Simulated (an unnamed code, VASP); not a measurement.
One calculation of Cu16HO, two programs

```
Cu O H
1.0
     5.10531    0.00000    0.00000
     2.55266    4.42133    0.00000
     0.00000    0.00000   22.75270
Cu O H
16 1 1
Direct
  0.00000 0.00000 0.10988
  0.50000 0.00000 0.10988
  0.00000 0.50000 0.10988
  0.50000 0.50000 0.10988
  0.16667 0.16667 0.20148
  0.66667 0.16667 0.20148
  0.16667 0.66667 0.20148
  0.66667 0.66667 0.20148
  0.83590 0.32808 0.28997
  0.33638 0.32808 0.28997
  0.83415 0.83210 0.29058
  0.33206 0.83636 0.29254
  0.00821 0.99317 0.38360
  0.49932 0.99330 0.38366
  0.00686 0.48683 0.37704
  0.50205 0.49656 0.37706
  0.76431 0.97266 0.45005
  0.67933 0.14358 0.47696
```

Alike in both runs: task single point; functional PBE; dispersion D3(BJ); k mesh 2 × 2 × 1; occupations methfessel-paxton of order 1, width 0.1 eV; no spin polarisation.

|  | VASP | unnamed code |
| --- | --- | --- |
| version | VASP 6.6.1 | unnamed code |
| potentials or method | VASP PAW PBE potentials, release 64 (Cu, O, H) | scalar-relativistic, plane waves, PAW |
| plane-wave cutoff (eV) | 520 | 420 |
| valence electrons in the cell | 183 | 311 |

|  | VASP | unnamed code | unnamed code less VASP |
| --- | --- | --- | --- |
| rms of the force components (eV/Å) | 0.073 | 0.069 | -0.0033 |

Atom by atom the forces differ by 0.021 eV/Å (rms over components). VASP's potentials hold 183 valence electrons a cell and the unnamed code's 311, so a difference there can come from the potentials and not from the codes.

The k mesh is coarse, so the values compare programs but aren't converged.

Cost of the runs:

- unnamed code: 4.7 s of wall time on 4 threads of an Intel Xeon 6975P-C (Granite Rapids), started by `dft run input.yaml --threads 4 --pin off --max-ram 8192MiB --backend cpu --events-out ev --progress --plain --runs-dir out`.

Each run was timed once on a shared host, so it is rough. A run may also have computed things that aren't shown. The unnamed code was a development build.
